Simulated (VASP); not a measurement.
# Ca4Si3N (P1) in VASP: relaxation of cell and atoms with PBE

Aim: the relaxation of cell and atoms of Ca4Si3N with PBE.

Program: VASP 6.6.1. These are calculated values, not measurements. Logs are shortened: lines on timing, memory, paths and dates and some standing lists are left out, and cuts for length are marked.

### Step 1. The cell of the first run

The typed cell holds 8 atoms: a = 4.954 Å, b = 4.940 Å, c = 7.381 Å, α = 89.57°, β = 89.74°, γ = 90.73°.

### Step 2. Relaxation of cell and atoms, PBE

INCAR reads:

```
PREC     = Accurate       # precision mode
ENCUT    = 600            # plane-wave cutoff, eV
EDIFF    = 1E-6           # SCF threshold, eV
ISMEAR   = 0              # smearing method
SIGMA    = 0.2            # smearing width, eV
LREAL    = F              # projectors in reciprocal space
LASPH    = T              # aspherical terms in the spheres
NELM     = 100            # most SCF steps
ALGO     = Normal         # electronic algorithm
ISIF     = 3              # what is computed and relaxed
LWAVE    = F              # write WAVECAR
LCHARG   = F              # write CHGCAR
GGA      = PE             # functional
IBRION   = 2              # ionic algorithm
NSW      = 80             # ionic steps
EDIFFG   = -0.025         # ionic threshold
```

KPOINTS reads:

```
Automatic mesh
0
Gamma
  4 4 4
```

POSCAR reads:

```
Ca4Si3N
1.0
    4.9539588815     -0.0317284323      0.0112029269
   -0.0317284323      4.9393768998      0.0186199014
    0.0166782494      0.0277201987      7.3808492899
Ca Si N
4 3 1
Direct
    0.4976163843      0.0039753048      0.9664109925
    0.4976770177      0.0079778458      0.4611837183
    0.0099291999      0.5140217199      0.9850232708
    0.0138648654      0.4773022172      0.4411799051
    0.5132153399      0.4997120356      0.7173972007
   -0.0234010003      0.0116027345      0.1998803343
   -0.0026715252      0.9895068927      0.7363176342
    0.4937697183      0.4959012495      0.4926069942
```

Potentials or basis: VASP PAW PBE potentials, release 64 (Ca_sv, Si, N).

On the command line:

```bash
$ cat potpaw_PBE.64/Ca_sv/POTCAR potpaw_PBE.64/Si/POTCAR potpaw_PBE.64/N/POTCAR > POTCAR
$ mpirun -np 1 vasp_std > vasp.out
```

OUTCAR:

```text
PREC = Accurate
   ENCUT = 600
   EDIFF = 1E-6
   ISMEAR = 0
   LREAL = F
   LASPH = T
   NELM = 100
   ISIF = 3
   GGA = PE
   IBRION = 2
   NSW = 80
   EDIFFG = -0.025

 ion  position               nearest neighbor table
   1  0.498  0.004  0.966-   6 2.94   7 3.00   7 3.01   5 3.05   6 3.10   5 3.11
   2  0.498  0.008  0.461-   8 2.42   6 3.05   5 3.09   5 3.13
   3  0.010  0.514  0.985-   6 2.94   6 2.94   7 2.97
   4  0.014  0.477  0.441-   8 2.41   6 2.92
   5  0.513  0.500  0.717-   8 1.66   1 3.05   2 3.09   1 3.11   2 3.13
   6  0.977  0.012  0.200-   4 2.92   3 2.94   1 2.94   3 2.94   2 3.05   1 3.10
   7  0.997  0.990  0.736-   3 2.97   1 3.00   1 3.01
   8  0.494  0.496  0.493-   5 1.66   4 2.41   2 2.42

  LATTYP: Found a triclinic cell.
 ALAT       =    12.3284882356
 B/A-ratio  =     0.8934044950
 C/A-ratio  =     1.5018770660
 COS(alpha) =     0.0001166664
 COS(beta)  =     0.6966311794
 COS(gamma) =     0.7139060129

  Lattice vectors:

 A1 = (   9.8912395136,  -0.0911770633,  -7.3584434361)
 A2 = (   9.8761893307,   4.8759200352,   0.0410257552)
 A3 = (   4.9840592473,  -9.9659226293, -14.7877354557)

Analysis of symmetry for initial positions (statically):
=====================================================================
 Subroutine PRICEL returns:
 Original cell was already a primitive cell.

 Routine SETGRP: Setting up the symmetry group for a
 triclinic supercell.

 Subroutine GETGRP returns: Found  1 space group operations
 (whereof  1 operations were pure point group operations)
 out of a pool of  2 trial point group operations.

The static configuration has the point symmetry C_1 .

Analysis of symmetry for dynamics (positions and initial velocities):
=====================================================================
 Subroutine PRICEL returns:
 Original cell was already a primitive cell.

 Routine SETGRP: Setting up the symmetry group for a
 triclinic supercell.

 Subroutine GETGRP returns: Found  1 space group operations
 (whereof  1 operations were pure point group operations)
 out of a pool of  2 trial point group operations.

The dynamic configuration has the point symmetry C_1 .

 Subroutine INISYM returns: Found  1 space group operations
 (whereof  1 operations are pure point group operations),
 and found     1 'primitive' translations

----------------------------------------------------------------------------------------

                                     Primitive cell

  volume of cell :     180.5945

  direct lattice vectors                    reciprocal lattice vectors
     4.953958882 -0.031728432  0.011202927     0.201868119  0.001298452 -0.000461031
    -0.031728432  4.939376900  0.018619901     0.001298452  0.202465904 -0.000763334
     0.016678249  0.027720199  7.380849290    -0.000309679 -0.000512738  0.135488389

  length of vectors
     4.954073152  4.939513898  7.380920187     0.201872822  0.202471507  0.135489713

  position of ions in fractional coordinates (direct lattice)
     0.497616384  0.003975305  0.966410993
     0.497677018  0.007977846  0.461183718
     0.009929200  0.514021720  0.985023271
     0.013864865  0.477302217  0.441179905
     0.513215340  0.499712036  0.717397201
     0.976599000  0.011602735  0.199880334
     0.997328475  0.989506893  0.736317634
     0.493769718  0.495901250  0.492606994

  ion indices of the primitive-cell ions
   primitive index   ion index
                 1           1
                 2           2
                 3           3
                 4           4
                 5           5
                 6           6
                 7           7
                 8           8

----------------------------------------------------------------------------------------

 KPOINTS: Automatic mesh

Automatic generation of k-mesh.
 Grid dimensions read from file:
 generate k-points for:    4    4    4

 Generating k-lattice:

  Cartesian coordinates                     Fractional coordinates (reciprocal lattice)
     0.050467030  0.000324613 -0.000115258     0.250000000 -0.000000000  0.000000000
     0.000324613  0.050616476 -0.000190833    -0.000000000  0.250000000  0.000000000
    -0.000077420 -0.000128184  0.033872097     0.000000000  0.000000000  0.250000000

  Length of vectors
     0.050468205  0.050617877  0.033872428

  Shift w.r.t. Gamma in fractional coordinates (k-lattice)
     0.000000000  0.000000000  0.000000000

 Subroutine IBZKPT returns following result:
 ===========================================

 Found     36 irreducible k-points:

 Following reciprocal coordinates:
            Coordinates               Weight
  0.000000  0.000000  0.000000      1.000000
  0.250000 -0.000000  0.000000      2.000000
  0.500000 -0.000000  0.000000      1.000000
 -0.000000  0.250000 -0.000000      2.000000
  0.250000  0.250000 -0.000000      2.000000
  0.500000  0.250000  0.000000      2.000000
[... 16 lines left out ...]
 -0.000000 -0.250000  0.250000      2.000000
  0.250000 -0.250000  0.250000      2.000000
 [... further k-points ...]
   k-points           NKPTS =     36   k-points in BZ     NKDIM =     36   number of bands    NBANDS=     34
   number of dos      NEDOS =    301   number of ions     NIONS =      8
   total plane-waves  NPLWV =  96000
   dimension x,y,z NGX =    40 NGY =   40 NGZ =   60
   dimension x,y,z NGXF=    80 NGYF=   80 NGZF=  120
   ions per type =               4   3   1
   NGX,Y,Z   is equivalent  to a cutoff of  13.42, 13.46, 13.51 a.u.
   NGXF,Y,Z  is equivalent  to a cutoff of  26.85, 26.93, 27.03 a.u.
 SYSTEM =  unknown system
   PREC   = accura    normal or accurate (medium, high low for compatibility)
   ISTART =      0    job   : 0-new  1-cont  2-samecut
   ICHARG =      2    charge: 1-file 2-atom 10-const
   ISPIN  =      1    spin polarized calculation?
   LNONCOLLINEAR =      F non collinear calculations
   LSORBIT =      F    spin-orbit coupling
   LASPH  =      T    aspherical Exc in radial PAW
   ENCUT  =  600.0 eV  44.10 Ry    6.64 a.u.   9.89  9.87 14.74*2*pi/ulx,y,z
   NELM   =    100;   NELMIN=  2; NELMDL= -5     # of ELM steps
   EDIFF  = 0.1E-05   stopping-criterion for ELM
   LREAL  =      F    real-space projection
   EDIFFG = -.3E-01   stopping-criterion for IOM
   NSW    =     80    number of steps for IOM
   IBRION =      2    ionic relax: 0-MD 1-quasi-New 2-CG
   NFREE  =      1    steps in history (QN), initial steepest desc. (CG)
   ISIF   =      3    stress and relaxation
   ISYM   =      2    0-nonsym 1-usesym 2-fastsym
   POTIM  = 0.5000    time-step for ionic-motion
   TEBEG  =    0.0;   TEEND  =   0.0 temperature during run
   PSTRESS=    0.0 pullay stress
   NELECT =      57.0000    total number of electrons
   NUPDOWN=      -1.0000    fix difference up-down
   EMIN   =  10.00;   EMAX   =-10.00  energy-range for DOS
   EFERMI =   0.00;   METHOD = LEGACY
   ISMEAR =     0;   SIGMA  =   0.20  broadening in eV -4-tet -1-fermi 0-gaus
   EFERMI_NEDOS =   21; number of points for ismear=-14 and -15
   IALGO  =     38    algorithm
   IMIX   =      4    mixing-type and parameters
     AMIX     =   0.40;   BMIX     =  1.00
     AMIX_MAG =   1.60;   BMIX_MAG =  1.00
  volume/ion in A,a.u.               =      22.57       152.34
  Fermi-wavevector in a.u.,A,eV,Ry     =   1.114632  2.106349 16.903945  1.242405
  Thomas-Fermi vector in A             =   2.251229
   LORBIT       =      0    0 simple, 1 ext, 2 COOP (PROOUT), +10 PAW based schemes
   GGA     = PE    functional components
   LHFCALC =     F    Hartree Fock is set to
   AEXX    =    0.0000 exact exchange contribution
   IVDW    =     0    specifies the selected vdW correction
   LEPSILON=     F    determine dielectric tensor
   LRPA    =     F    only Hartree local field effects (RPA)
 conjugate gradient relaxation of ions
 non-spin polarized calculation
 Gauss-broadening in eV      SIGMA  =   0.20
  energy-cutoff  :      600.00
  volume of cell :      180.59
 maximum number of plane-waves:      6058
   NGX = 19   NGY = 19   NGZ = 29

--------------------------------------- Ionic step        1  -------------------------------------------

 number of electron      57.0000001 magnetization

 Free energy of the ion-electron system (eV)
  ---------------------------------------------------
  ext. energy  EPLUGINS =         0.00000000
  ---------------------------------------------------
  free energy    TOTEN  =       -35.68381053 eV

  energy without entropy =      -35.63439879  energy(sigma->0) =      -35.65910466

------------------------ aborting loop because EDIFF is reached ----------------------------------------

  FORCE on cell =-STRESS in cart. coord.  units (eV):
  Direction    XX          YY          ZZ          XY          YZ          ZX
  --------------------------------------------------------------------------------------
  -------------------------------------------------------------------------------------
  Total        0.9345592      2.3505139      2.5355618      0.4052776     -0.1343925     -0.0436667
  in kB        8.2911122     20.8530116     22.4946975      3.5954942     -1.1922874     -0.3873972
  external PRESSURE =      17.2129404 kB  Pullay stress =       0.0000000 kB
[... 107 lines left out ...]
  FREE ENERGIE OF THE ION-ELECTRON SYSTEM (eV)
  ---------------------------------------------------
  free  energy   TOTEN  =       -35.7578016508 eV

  energy  without entropy=      -35.7092875813  energy(sigma->0) =      -35.73354462

[... ionic steps 4 to 15 ...]

--------------------------------------- Ionic step       16  -------------------------------------------

 number of electron      56.9999998 magnetization

------------------------ aborting loop because EDIFF is reached ----------------------------------------

  FORCE on cell =-STRESS in cart. coord.  units (eV):
  Direction    XX          YY          ZZ          XY          YZ          ZX
  --------------------------------------------------------------------------------------
  -------------------------------------------------------------------------------------
  Total       -0.0885746     -0.0460307     -0.0687137      0.0183546      0.0013020     -0.0104574
  in kB       -0.7664354     -0.3983033     -0.5945793      0.1588221      0.0112659     -0.0904876
  external PRESSURE =      -0.5864393 kB  Pullay stress =       0.0000000 kB
[... 69 lines left out ...]
  energy  without entropy=      -35.8374649949  energy(sigma->0) =      -35.86059216

--------------------------------------- Ionic step       18  -------------------------------------------

 number of electron      56.9999998 magnetization

 Free energy of the ion-electron system (eV)
  ---------------------------------------------------
  ext. energy  EPLUGINS =         0.00000000
  ---------------------------------------------------
  free energy    TOTEN  =       -35.88381364 eV

  energy without entropy =      -35.83760670  energy(sigma->0) =      -35.86071017

 E-fermi :   4.0517     XC(G=0):  -9.1901

 val. band max:        4.0054875851   @ k =   0.2500   0.2500   0.2500
 cond. band min:       4.1058809782   @ k =  -0.0000   0.5000   0.5000
 fundamental gap:      0.1003933931
 Fermi energy:         4.0517284491

 k-point     1 :       0.0000    0.0000    0.0000
  band No.  band energies     occupation
      1     -36.8554      2.00000
      2     -36.8178      2.00000
      3     -36.5758      2.00000
      4     -36.5386      2.00000
      5     -18.0437      2.00000
      6     -18.0394      2.00000
[... 877 lines left out ...]
     33       5.9699      0.00000
     34       6.2024      0.00000

 [... further k-points ...]

------------------------ aborting loop because EDIFF is reached ----------------------------------------

  FORCE on cell =-STRESS in cart. coord.  units (eV):
  Direction    XX          YY          ZZ          XY          YZ          ZX
  --------------------------------------------------------------------------------------
  -------------------------------------------------------------------------------------
  Total        0.0162629     -0.0155710     -0.0180207      0.0116590     -0.0118953     -0.0095928
  in kB        0.1408792     -0.1348849     -0.1561059      0.1009976     -0.1030439     -0.0830986
  external PRESSURE =      -0.0500372 kB  Pullay stress =       0.0000000 kB
[... 23 lines left out ...]
  FREE ENERGIE OF THE ION-ELECTRON SYSTEM (eV)
  ---------------------------------------------------
  free  energy   TOTEN  =       -35.8838136400 eV

  energy  without entropy=      -35.8376067038  energy(sigma->0) =      -35.86071017

 reached required accuracy - stopping structural energy minimisation
```

Wall time 50 min (1 thread of Intel Xeon 8259CL, shared host); peak memory 0.48 GiB.

Results:

| Item | Value |
| --- | --- |
| Free energy | -35.8838 eV |
| Relaxed volume | 23.12 Å³/atom |
| Relaxed cell | a = 4.996 Å, b = 4.991 Å, c = 7.417 Å, α = 90.09°, β = 90.14°, γ = 90.12° |
| Space group after relaxing (to 0.1 Å) | P1 (No. 1) |
| Energy gained by relaxing | 25.0 meV/atom |
| Ionic steps | 18 |
| Pressure after relaxing | 0.0 GPa |
| Largest force after relaxing | 0.022 eV/Å |
| Band gap on the k mesh | zero (an odd number of electrons rules out a gap without spin polarisation) |

Forces in eV/Å, atoms in the order of the input:
```
Ca  -0.006 -0.015 -0.015
Ca   0.002 -0.005  0.010
Ca   0.001 -0.003  0.007
Ca  -0.010  0.013  0.001
Si  -0.013  0.003 -0.006
Si   0.006 -0.004  0.002
Si   0.016 -0.002 -0.004
N    0.004  0.013  0.005
```

The path:
```
step  energy change (eV)  largest force (eV/Å)  pressure (GPa)  volume (Å³)
   1              0.0000                0.8748            1.72       180.59
   2             -0.0628                1.4032           -1.06       187.00
   3             -0.0740                0.9400           -0.33       185.11
   4             -0.1541                0.3277           -0.72       187.71
   5             -0.1622                0.3734           -0.82       188.84
   6             -0.1878                0.1380           -0.44       186.73
   7             -0.1926                0.1926           -0.16       185.36
   8             -0.1940                0.3570            0.39       184.16
   9             -0.1953                0.1390            0.16       184.64
  10             -0.1983                0.0770            0.10       184.66
  11             -0.1987                0.0608            0.07       184.66
  12             -0.1992                0.0562            0.03       184.94
  13             -0.1992                0.0775            0.02       185.02
  14             -0.1996                0.0274           -0.07       185.23
  15             -0.1996                0.0372           -0.10       185.28
  16             -0.1998                0.0278           -0.06       185.16
  17             -0.1999                0.0293           -0.01       185.02
  18             -0.2000                0.0223           -0.01       184.95
```

Final structure:
```yaml
crystal:
  lattice:
    - [4.99582, -0.00562, -0.00611]
    - [-0.00506, 4.99136, -0.00415]
    - [-0.00930, -0.00572, 7.41717]
  atoms:
    - { symbol: Ca, position: [0.49704, 0.00279, 0.97366] }
    - { symbol: Ca, position: [0.49783, 0.00002, 0.45328] }
    - { symbol: Ca, position: [0.00372, 0.49962, 0.97291] }
    - { symbol: Ca, position: [0.00215, 0.49828, 0.45331] }
    - { symbol: Si, position: [0.51356, 0.50477, 0.72054] }
    - { symbol: Si, position: [0.99690, 0.99922, 0.19548] }
    - { symbol: Si, position: [0.99106, 0.99712, 0.73745] }
    - { symbol: N, position: [0.49775, 0.49817, 0.49337] }
```

Caveat: an odd number of electrons without spin polarisation forces a metal; a magnetic or distorted state may lie lower.

The gap in the log of VASP goes by the Fermi energy; the results here count the filled bands.